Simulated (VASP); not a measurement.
A run of VASP 6.6.1 is set up as follows.

The input INCAR:

```
SYSTEM = Sr3Cl2
PREC = Accurate ; ENCUT = 520
EDIFF = 1E-6 ; ISMEAR = 0
SIGMA = 0.1 ; LREAL = .FALSE.
LASPH = .TRUE. ; NELM = 80
ALGO = Normal ; ISIF = 2
LWAVE = .FALSE. ; LCHARG = .FALSE.
GGA = PE ; NBANDS = 55
```

Contents of KPOINTS:

```
Automatic mesh
0
G
  6 6 6
  0 0 0
```

The input POSCAR:

```
Sr3Cl2
1.0
    3.7833242043      2.1843032478      7.1636043694
   -3.7833242043      2.1843032478      7.1636043694
    0.0000000000     -4.3686064956      7.1636043694
Sr Cl
6 4
Direct
    0.5897159612      0.9102840388      0.2500000000
    0.2500000000      0.5897159612      0.9102840388
    0.9102840388      0.2500000000      0.5897159612
    0.4102840388      0.0897159612      0.7500000000
    0.7500000000      0.4102840388      0.0897159612
    0.0897159612      0.7500000000      0.4102840388
    0.3304060031      0.3304060031      0.3304060031
    0.1695939969      0.1695939969      0.1695939969
    0.6695939969      0.6695939969      0.6695939969
    0.8304060031      0.8304060031      0.8304060031
```

Potentials or basis: VASP PAW PBE potentials, release 64 (Sr_sv, Cl).

Command:

```bash
$ cat potpaw_PBE.64/Sr_sv/POTCAR potpaw_PBE.64/Cl/POTCAR > POTCAR
$ mpirun -np 1 vasp_std > vasp.out
```

Question: Estimate the largest force.

Answer: 0.005 eV/Å.

Question: What does it give for the pressure?

Answer: 0.1 GPa.

Forces in eV/Å, atoms in the order of the input:
```
Sr   0.005  0.000  0.000
Sr  -0.002  0.004  0.000
Sr  -0.002 -0.004  0.000
Sr  -0.005  0.000  0.000
Sr   0.002 -0.004  0.000
Sr   0.002  0.004  0.000
Cl   0.000  0.000  0.002
Cl   0.000  0.000 -0.002
Cl   0.000  0.000 -0.002
Cl   0.000  0.000  0.002
```

The PBE single point behind this (10 atoms in its input) needed 8.4 min of wall time on one MPI rank of AMD EPYC 9R45 (Zen 5). The host was shared with other jobs.
